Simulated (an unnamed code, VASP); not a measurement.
**Cu: VASP beside the unnamed code**

INCAR

```
PREC = Accurate
ENCUT = 520
EDIFF = 1E-6
ISMEAR = 0
SIGMA = 0.15
LREAL = False
LASPH = True
NELM = 100
ALGO = Fast
ISIF = 2
LWAVE = False
LCHARG = True
GGA = PS
LELF = True
LVHAR = True
NBANDS = 54
```

Contents of KPOINTS:

```
Automatic mesh
0
Gamma
  12 12 12
```

POSCAR

```
Cu
1.0
   -2.8855866400     -2.8855866400      2.7521629000
    2.8855866400      2.8855866400      2.7521629000
   -2.8855866400      2.8855866400     -2.7521629000
Cu
8
Direct
    0.5121177420      0.0121177420      0.5000000000
    0.0000000000      0.0000000000      0.5000000000
    0.5000000000      0.0000000000      0.0000000000
    0.0000000000      0.0000000000      0.0000000000
    0.5000000000      0.5000000000      0.5000000000
    0.0000000000      0.5000000000      0.5000000000
    0.5000000000      0.5000000000      0.0000000000
    0.0000000000      0.5000000000      0.0000000000
```

Input for the unnamed code:

```yaml
crystal:
  lattice:
    - [-2.88558664, -2.88558664, 2.7521629]
    - [2.88558664, 2.88558664, 2.7521629]
    - [-2.88558664, 2.88558664, -2.7521629]
  atoms:
    - { symbol: Cu, position: [0.512117742, 0.012117742, 0.5] }
    - { symbol: Cu, position: [0.0, 0.0, 0.5] }
    - { symbol: Cu, position: [0.5, 0.0, 0.0] }
    - { symbol: Cu, position: [0.0, 0.0, 0.0] }
    - { symbol: Cu, position: [0.5, 0.5, 0.5] }
    - { symbol: Cu, position: [0.0, 0.5, 0.5] }
    - { symbol: Cu, position: [0.5, 0.5, 0.0] }
    - { symbol: Cu, position: [0.0, 0.5, 0.0] }
basis:
  ecutwfc: 420
kpoints:
  mp_grid: { grid: [12, 12, 12] }
hamiltonian:
  xc: pbesol
scf:
  occupations: { method: gaussian, width: 0.15 }
output:
  forces: true
  stress: true
  eigenvalues: true
```

Alike in both runs: task single point; functional PBEsol; k mesh 12 × 12 × 12; occupations gaussian, width 0.15 eV; no spin polarisation.

|  | VASP | unnamed code |
| --- | --- | --- |
| version | VASP 6.6.1 | unnamed code |
| potentials or method | VASP PAW PBE potentials, release 64 (Cu) | scalar-relativistic, plane waves, PAW |
| plane-wave cutoff (eV) | 520 | 420 |
| valence electrons in the cell | 88 | 152 |

The unnamed code gave:

| Quantity | Value |
| --- | --- |
| gap on the k mesh at the Fermi level (eV) | none |
| pressure (GPa) | -1.3 |
| traceless stress, the component that is largest in VASP (GPa) | -0.11 |
| rms of the force components (eV/Å) | 0.134 |

Q: Estimate VASP's values.

A: gap on the k mesh at the Fermi level (eV): none; pressure (GPa): -0.4; traceless stress, the component that is largest in VASP (GPa): -0.11; rms of the force components (eV/Å): 0.134.

VASP's potentials were made for PBE, not for PBEsol. Atom by atom the forces differ by 0.001 eV/Å (rms over components). A gap of «none» marks a metal or a gap that the smearing closes. VASP's potentials hold 88 valence electrons a cell and the unnamed code's 152, so a difference there can come from the potentials and not from the codes.

Cost of the runs:

|  | VASP | unnamed code |
| --- | --- | --- |
| wall time | not given | 26 s |
| run on | 1 core | 2 threads |
| processor | Intel Xeon 8259CL | Intel Xeon 6975P-C (Granite Rapids) |
| launch command | `mpirun -np 1 vasp_std > vasp.out` | `dft run input.yaml --threads 2 --pin off --max-ram 5120MiB --backend cpu --events-out ev --progress --plain --runs-dir out` |

Each run was timed once on a shared host, so it is rough. A time includes anything else that the run computed. The unnamed code was a development build. These times show the scale of the cost.
